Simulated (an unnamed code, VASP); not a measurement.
ZnSe: VASP beside the unnamed code

```xyz
6
Lattice="4.0052 0.0000 0.0000 0.0000 5.6642 0.0000 0.0000 0.0000 20.0052" Properties=species:S:1:pos:R:3 pbc="T T T"
Zn    1.0013    0.4801    8.4158
Zn    3.0039    3.7649   10.0026
Zn    1.0013    0.4801   11.5894
Se    3.0039    4.9837    7.8594
Se    1.0013    2.3002   10.0026
Se    3.0039    4.9837   12.1458
```

Alike in both runs: functional r2SCAN; k mesh 8 × 6 × 1; occupations fermi-dirac, width 0.02 eV; no spin polarisation.

The unnamed code relaxed the structure, and its values are those at the end. VASP's run is a single point on that final structure, the one shown.

```csv
,VASP,unnamed code
version,VASP 6.6.1,unnamed code
potentials or method,"VASP PAW PBE potentials, release 64 (Zn, Se)","PAW with the unnamed code's default frozen-core files, scalar-relativistic"
plane-wave cutoff (eV),520,500
valence electrons in the cell,54,84
```

|  | VASP | unnamed code | unnamed code less VASP |
| --- | --- | --- | --- |
| gap on the k mesh at the Fermi level (eV) | 2.46 | 2.46 | -0.003 |
| rms of the force components (eV/Å) | 0.008 | 0.004 | -0.0037 |

VASP's potentials were made for PBE, not for r2SCAN. VASP's potentials hold 54 valence electrons a cell and the unnamed code's 84, so a difference there can come from the potentials and not from the codes. The unnamed code's warnings: stress scf threshold loose.

How long it took:

- unnamed code: 120 s of wall time on 2 threads of an Intel Xeon 6975P-C (Granite Rapids), started by `dft run input.yaml --threads 2 --pin off --max-ram 4096MiB --backend cpu --events-out ev --progress --plain --runs-dir out`.

Each time is that of a single run on a host shared with other jobs, which can slow it. The unnamed code's time covers its whole relaxation, of 5 steps. The unnamed code was a development build.
